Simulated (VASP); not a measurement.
Wanted: the native input for a VASP 6.6.1 run.

* Task: single point
* Functional: PBE
* Potentials or basis: VASP PAW PBE potentials, release 64 (Li_sv, Ca_sv, P)
* Cutoff: 520 eV
* k mesh: 6 × 6 × 6
* Occupations: gaussian, width 0.1 eV
* Spin: no spin polarisation
* Dipole correction: no
* Further INCAR settings: ALGO = Normal; EDIFF = 1e-06; NBANDS = 35

The structure of Li3CaP lies in POSCAR:

```
Li3CaP
1.0
    5.5700703697      0.0000000025      0.0000000000
   -2.7850351871      4.8238224398      0.0000000000
    0.0000000000      0.0000000000      7.7304826178
Li Ca P
6 2 2
Direct
    0.0000000000      0.5000000000      0.5000000000
    0.5000000000      0.5000000000      0.5000000000
    0.5000000000      0.0000000000      0.5000000000
    0.0000000000      0.5000000000      0.0000000000
    0.5000000000      0.5000000000      0.0000000000
    0.5000000000      0.0000000000      0.0000000000
    0.0000000000      0.0000000000      0.2500000000
    0.0000000000      0.0000000000      0.7500000000
    0.3333333333      0.6666666667      0.7500000000
    0.6666666667      0.3333333333      0.2500000000
```

The cell was generated, and may not be a known phase.

These files were run (other wordings do the same):

INCAR

```
ALGO = Normal ; EDIFF = 1E-6
ENCUT = 520 ; GGA = PE
ISIF = 2 ; ISMEAR = 0
LASPH = T ; LCHARG = F
LREAL = F ; LWAVE = F
NBANDS = 35 ; NELM = 100
PREC = Accurate ; SIGMA = 0.1
```

KPOINTS

```
k-points
0
Gamma
  6 6 6
```

Potentials or basis: VASP PAW PBE potentials, release 64 (Li_sv, Ca_sv, P).

The run is started by

```sh
$ cat potpaw_PBE.64/Li_sv/POTCAR potpaw_PBE.64/Ca_sv/POTCAR potpaw_PBE.64/P/POTCAR > POTCAR
$ mpirun -np 1 vasp_std > vasp.out
```

Results of the run:

- Band gap on the k mesh: zero (bands 24 and 25 overlap by 0.09 eV)

It took 100 s on 1 thread of Intel(R) Xeon(R) 6975P-C (Granite Rapids) (shared host), peak memory 0.42 GiB.
